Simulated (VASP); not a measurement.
# MnF2 (P4_2/mnm) in VASP: single point with PBE

Aim: the single point of MnF2 with PBE.

All numbers are computed with VASP 6.6.1; they aren't measurements. Logs are shortened: lines on timing, memory, paths and dates and some standing lists are left out, and cuts for length are marked.

## (1) The cell of the first run

The structure is tetragonal, space group P4_2/mnm (No. 136). Conventional cell: a = 4.879 Å, b = 4.879 Å, c = 2.706 Å, α = 90.00°, β = 90.00°, γ = 90.00°. Within 2.6 Å of Mn (site symmetry mmm) lie 6 F at 1.99 Å. Within 2.6 Å of F (site symmetry m2m) lie 3 Mn at 1.99 Å.

## (2) Single point, PBE

INCAR

```
  PREC = Accurate
  ENCUT = 700
  EDIFF = 1E-6
  ISMEAR = 0
  SIGMA = 0.1
  LREAL = F
  LASPH = T
  NELM = 120
  ALGO = Normal
  ISIF = 2
  LWAVE = F
  LCHARG = F
  GGA = PE
  NBANDS = 38
  GGA_COMPAT = F
```

KPOINTS

```
regular mesh
0
Gamma
  8 8 14
```

POSCAR

```
MnF2
1.0
    4.8789824191      0.0000000000      0.0000000000
    0.0000000000      4.8789824191      0.0000000000
    0.0000000000      0.0000000000      2.7058293687
Mn F
2 4
Direct
    0.0000000000      0.0000000000      0.0000000000
    0.5000000000      0.5000000000      0.5000000000
    0.2877468823      0.2877468823      0.0000000000
    0.2122531177      0.7877468823      0.5000000000
    0.7122531177      0.7122531177      0.0000000000
    0.7877468823      0.2122531177      0.5000000000
```

Potentials or basis: VASP PAW PBE potentials, release 64 (Mn_sv, F).

Command:

```console
cat potpaw_PBE.64/Mn_sv/POTCAR potpaw_PBE.64/F/POTCAR > POTCAR
mpirun -np 1 vasp_std > vasp.out
```

OUTCAR:

```text
PREC = Accurate
   ENCUT = 700
   EDIFF = 1E-6
   ISMEAR = 0
   LREAL = F
   LASPH = T
   NELM = 120
   ISIF = 2
   GGA = PE

 ion  position               nearest neighbor table
   1  0.000  0.000  0.000-   3 1.99   5 1.99   4 1.99   6 1.99   4 1.99   6 1.99
   2  0.500  0.500  0.500-   4 1.99   6 1.99   5 1.99   3 1.99   3 1.99   5 1.99
   3  0.288  0.288  0.000-   1 1.99   2 1.99   2 1.99
   4  0.212  0.788  0.500-   2 1.99   1 1.99   1 1.99
   5  0.712  0.712  0.000-   1 1.99   2 1.99   2 1.99
   6  0.788  0.212  0.500-   2 1.99   1 1.99   1 1.99

  LATTYP: Found a simple tetragonal cell.
 ALAT       =     4.8789824191
 C/A-ratio  =     0.5545888745

  Lattice vectors:

 A1 = (   4.8789824191,   0.0000000000,   0.0000000000)
 A2 = (   0.0000000000,   4.8789824191,   0.0000000000)
 A3 = (   0.0000000000,   0.0000000000,   2.7058293687)

Analysis of symmetry for initial positions (statically):
=====================================================================
 Subroutine PRICEL returns:
 Original cell was already a primitive cell.

 Routine SETGRP: Setting up the symmetry group for a
 simple tetragonal supercell.

 Subroutine GETGRP returns: Found 16 space group operations
 (whereof  8 operations were pure point group operations)
 out of a pool of 16 trial point group operations.

The static configuration has the point symmetry D_2h.
 The point group associated with its full space group is D_4h.

Analysis of symmetry for dynamics (positions and initial velocities):
=====================================================================
 Subroutine PRICEL returns:
 Original cell was already a primitive cell.

 Routine SETGRP: Setting up the symmetry group for a
 simple tetragonal supercell.

 Subroutine GETGRP returns: Found 16 space group operations
 (whereof  8 operations were pure point group operations)
 out of a pool of 16 trial point group operations.

The dynamic configuration has the point symmetry D_2h.
 The point group associated with its full space group is D_4h.

 Subroutine INISYM returns: Found 16 space group operations
 (whereof  8 operations are pure point group operations),
 and found     1 'primitive' translations

----------------------------------------------------------------------------------------

                                     Primitive cell

  volume of cell :      64.4108

  direct lattice vectors                    reciprocal lattice vectors
     4.878982419  0.000000000  0.000000000     0.204960771  0.000000000  0.000000000
     0.000000000  4.878982419  0.000000000     0.000000000  0.204960771  0.000000000
     0.000000000  0.000000000  2.705829369     0.000000000  0.000000000  0.369572454

  length of vectors
     4.878982419  4.878982419  2.705829369     0.204960771  0.204960771  0.369572454

  position of ions in fractional coordinates (direct lattice)
     0.000000000  0.000000000  0.000000000
     0.500000000  0.500000000  0.500000000
     0.287746882  0.287746882  0.000000000
     0.212253118  0.787746882  0.500000000
     0.712253118  0.712253118  0.000000000
     0.787746882  0.212253118  0.500000000

  ion indices of the primitive-cell ions
   primitive index   ion index
                 1           1
                 2           2
                 3           3
                 4           4
                 5           5
                 6           6

----------------------------------------------------------------------------------------

 KPOINTS: regular mesh

Automatic generation of k-mesh.
 Grid dimensions read from file:
 generate k-points for:    8    8   14

 Generating k-lattice:

  Cartesian coordinates                     Fractional coordinates (reciprocal lattice)
     0.025620096  0.000000000  0.000000000     0.125000000  0.000000000  0.000000000
     0.000000000  0.025620096  0.000000000     0.000000000  0.125000000  0.000000000
     0.000000000  0.000000000  0.026398032     0.000000000  0.000000000  0.071428571

  Length of vectors
     0.025620096  0.025620096  0.026398032

  Shift w.r.t. Gamma in fractional coordinates (k-lattice)
     0.000000000  0.000000000  0.000000000

 Subroutine IBZKPT returns following result:
 ===========================================

 Found    120 irreducible k-points:

 Following reciprocal coordinates:
            Coordinates               Weight
  0.000000  0.000000  0.000000      1.000000
  0.125000  0.000000  0.000000      4.000000
  0.250000  0.000000  0.000000      4.000000
  0.375000  0.000000  0.000000      4.000000
  0.500000  0.000000  0.000000      2.000000
  0.125000  0.125000  0.000000      4.000000
[... 16 lines left out ...]
  0.375000  0.125000  0.071429     16.000000
  0.500000  0.125000  0.071429      8.000000
 [... further k-points ...]
   k-points           NKPTS =    120   k-points in BZ     NKDIM =    120   number of bands    NBANDS=     38
   number of dos      NEDOS =    301   number of ions     NIONS =      6
   total plane-waves  NPLWV =  42336
   dimension x,y,z NGX =    42 NGY =   42 NGZ =   24
   dimension x,y,z NGXF=    84 NGYF=   84 NGZF=   48
   ions per type =               2   4
   NGX,Y,Z   is equivalent  to a cutoff of  14.31, 14.31, 14.75 a.u.
   NGXF,Y,Z  is equivalent  to a cutoff of  28.62, 28.62, 29.49 a.u.
 SYSTEM =  unknown system
   PREC   = accura    normal or accurate (medium, high low for compatibility)
   ISTART =      0    job   : 0-new  1-cont  2-samecut
   ICHARG =      2    charge: 1-file 2-atom 10-const
   ISPIN  =      1    spin polarized calculation?
   LNONCOLLINEAR =      F non collinear calculations
   LSORBIT =      F    spin-orbit coupling
   LASPH  =      T    aspherical Exc in radial PAW
   ENCUT  =  700.0 eV  51.45 Ry    7.17 a.u.  10.53 10.53  5.84*2*pi/ulx,y,z
   NELM   =    120;   NELMIN=  2; NELMDL= -5     # of ELM steps
   EDIFF  = 0.1E-05   stopping-criterion for ELM
   LREAL  =      F    real-space projection
[... 7 lines left out ...]
   TEBEG  =    0.0;   TEEND  =   0.0 temperature during run
   PSTRESS=    0.0 pullay stress
   NELECT =      58.0000    total number of electrons
   NUPDOWN=      -1.0000    fix difference up-down
   EMIN   =  10.00;   EMAX   =-10.00  energy-range for DOS
   EFERMI =   0.00;   METHOD = LEGACY
   ISMEAR =     0;   SIGMA  =   0.10  broadening in eV -4-tet -1-fermi 0-gaus
   EFERMI_NEDOS =   21; number of points for ismear=-14 and -15
   IALGO  =     38    algorithm
   IMIX   =      4    mixing-type and parameters
     AMIX     =   0.40;   BMIX     =  1.00
     AMIX_MAG =   1.60;   BMIX_MAG =  1.00
  volume/ion in A,a.u.               =      10.74        72.44
  Fermi-wavevector in a.u.,A,eV,Ry     =   1.580876  2.987423 34.003266  2.499170
  Thomas-Fermi vector in A             =   2.681037
   LORBIT       =      0    0 simple, 1 ext, 2 COOP (PROOUT), +10 PAW based schemes
   GGA     = PE    functional components
   LHFCALC =     F    Hartree Fock is set to
   AEXX    =    0.0000 exact exchange contribution
   IVDW    =     0    specifies the selected vdW correction
   LEPSILON=     F    determine dielectric tensor
   LRPA    =     F    only Hartree local field effects (RPA)
 non-spin polarized calculation
 Gauss-broadening in eV      SIGMA  =   0.10
  energy-cutoff  :      700.00
  volume of cell :       64.41
 maximum number of plane-waves:      2740
   NGX = 21   NGY = 21   NGZ = 11

 number of electron      57.9999982 magnetization

 Free energy of the ion-electron system (eV)
  ---------------------------------------------------
  ext. energy  EPLUGINS =         0.00000000
  ---------------------------------------------------
  free energy    TOTEN  =       -34.58353596 eV

  energy without entropy =      -34.53807122  energy(sigma->0) =      -34.56080359

 E-fermi :   6.4906     XC(G=0): -10.9372

 val. band max:        6.4879091247   @ k =   0.3750   0.0000   0.0714
 cond. band min:       6.4916336588   @ k =   0.5000   0.0000   0.1429
 fundamental gap:      0.0037245340
 Fermi energy:         6.4906167405

 k-point     1 :       0.0000    0.0000    0.0000
  band No.  band energies     occupation
      1     -72.9587      2.00000
      2     -72.9576      2.00000
      3     -41.9585      2.00000
      4     -41.9585      2.00000
      5     -41.7131      2.00000
      6     -41.7104      2.00000
[... 30 lines left out ...]
     37      14.2908      0.00000
     38      16.4251      0.00000

 k-point     2 :       0.1250    0.0000    0.0000
  band No.  band energies     occupation
      1     -72.9587      2.00000
      2     -72.9576      2.00000
      3     -41.9584      2.00000
      4     -41.9584      2.00000
      5     -41.7130      2.00000
      6     -41.7104      2.00000
[... 30 lines left out ...]
     37      14.4282      0.00000
     38      16.1089      0.00000

 k-point     3 :       0.2500    0.0000    0.0000
  band No.  band energies     occupation
      1     -72.9586      2.00000
      2     -72.9577      2.00000
      3     -41.9584      2.00000
      4     -41.9584      2.00000
      5     -41.7127      2.00000
      6     -41.7107      2.00000
[... 30 lines left out ...]
     37      14.8185      0.00000
     38      16.1065      0.00000

 k-point     4 :       0.3750    0.0000    0.0000
  band No.  band energies     occupation
      1     -72.9584      2.00000
      2     -72.9579      2.00000
      3     -41.9583      2.00000
      4     -41.9583      2.00000
      5     -41.7122      2.00000
      6     -41.7112      2.00000
[... 30 lines left out ...]
     37      15.3914      0.00000
     38      16.0998      0.00000
[... 703 lines left out ...]
      4     -41.9567      2.00000
      5     -41.7225      2.00000
      6     -41.7207      2.00000
[... 30 lines left out ...]
     37      14.4488      0.00000
     38      16.3480      0.00000

 k-point    23 :       0.3750    0.1250    0.0714
  band No.  band energies     occupation
      1     -72.9574      2.00000
      2     -72.9570      2.00000
      3     -41.9568      2.00000
      4     -41.9567      2.00000
      5     -41.7221      2.00000
      6     -41.7211      2.00000
[... 30 lines left out ...]
     37      14.9174      0.00000
     38      15.9169      0.00000

 k-point    24 :       0.5000    0.1250    0.0714
  band No.  band energies     occupation
      1     -72.9572      2.00000
      2     -72.9572      2.00000
      3     -41.9567      2.00000
      4     -41.9567      2.00000
      5     -41.7216      2.00000
      6     -41.7216      2.00000
[... 30 lines left out ...]
     37      15.4321      0.00000
     38      15.4321      0.00000

 [... further k-points ...]

------------------------ aborting loop because EDIFF is reached ----------------------------------------

  FORCE on cell =-STRESS in cart. coord.  units (eV):
  Direction    XX          YY          ZZ          XY          YZ          ZX
  --------------------------------------------------------------------------------------
  -------------------------------------------------------------------------------------
  Total       -0.3224526     -0.3224526     -0.2757344      0.0000000      0.0000000      0.0000000
  in kB       -8.0207968     -8.0207968     -6.8587127      0.0000000      0.0000000      0.0000000
  external PRESSURE =      -7.6334354 kB  Pullay stress =       0.0000000 kB

 VOLUME and BASIS-vectors are now :
 -----------------------------------------------------------------------------
  energy-cutoff  :      700.00
  volume of cell :       64.41
      direct lattice vectors                 reciprocal lattice vectors
     4.878982419  0.000000000  0.000000000     0.204960771  0.000000000  0.000000000
     0.000000000  4.878982419  0.000000000     0.000000000  0.204960771  0.000000000
     0.000000000  0.000000000  2.705829369     0.000000000  0.000000000  0.369572454

 POSITION                                       TOTAL-FORCE (eV/Angst)
 -----------------------------------------------------------------------------------
      0.00000      0.00000      0.00000        -0.000000      0.000000      0.000000
      2.43949      2.43949      1.35291        -0.000000      0.000000      0.000000
      1.40391      1.40391      0.00000        -0.005344     -0.005344      0.000000
      1.03558      3.84340      1.35291         0.005344     -0.005344      0.000000
      3.47507      3.47507      0.00000         0.005344      0.005344     -0.000000
      3.84340      1.03558      1.35291        -0.005344      0.005344     -0.000000
 -----------------------------------------------------------------------------------
    total drift:                                0.000000     -0.000000     -0.000000

  FREE ENERGIE OF THE ION-ELECTRON SYSTEM (eV)
  ---------------------------------------------------
  free  energy   TOTEN  =       -34.5835359615 eV

  energy  without entropy=      -34.5380712194  energy(sigma->0) =      -34.56080359
```

It took 2.8 min on 1 thread of Intel Xeon 6975P-C (Granite Rapids), shared host; peak memory 0.43 GiB.

What came out:

```yaml
Free_energy: -34.5835 eV
Pressure: -0.8 GPa
Largest_force: 0.008 eV/Å
Band_gap_on_the_k_mesh: zero (bands 29 and 30 overlap by 0.74 eV)
```

Forces on the atoms (eV/Å):
```
Mn   0.000  0.000  0.000
Mn   0.000  0.000  0.000
F   -0.005 -0.005  0.000
F    0.005 -0.005  0.000
F    0.005  0.005  0.000
F   -0.005  0.005  0.000
```

Levels at points of the mesh, in eV from the Fermi level:
```tsv
k point	band 27	band 28	band 29	band 30	band 31	band 32
(0.00, 0.00, 0.00)	-0.69	-0.15	-0.15	0.27	0.39	1.08
(0.50, 0.00, 0.00)	-0.13	-0.13	0.06	0.06	0.88	0.88
(0.50, 0.50, 0.00)	-0.14	-0.14	-0.06	-0.06	0.83	0.83
(0.00, 0.00, 0.50)	-0.42	-0.42	0.41	0.41	1.05	1.05
(0.50, 0.00, 0.50)	-0.25	-0.25	0.34	0.34	0.47	0.47
(0.50, 0.50, 0.50)	-0.50	-0.50	0.40	0.40	1.07	1.07
```

Caveat: the run has no spin polarisation; semilocal functionals often make such compounds metallic where correlation or magnetic order opens a gap, which also shifts bond lengths. Spin polarisation is off, so any magnetic state and its effect on volume and gap are missing.
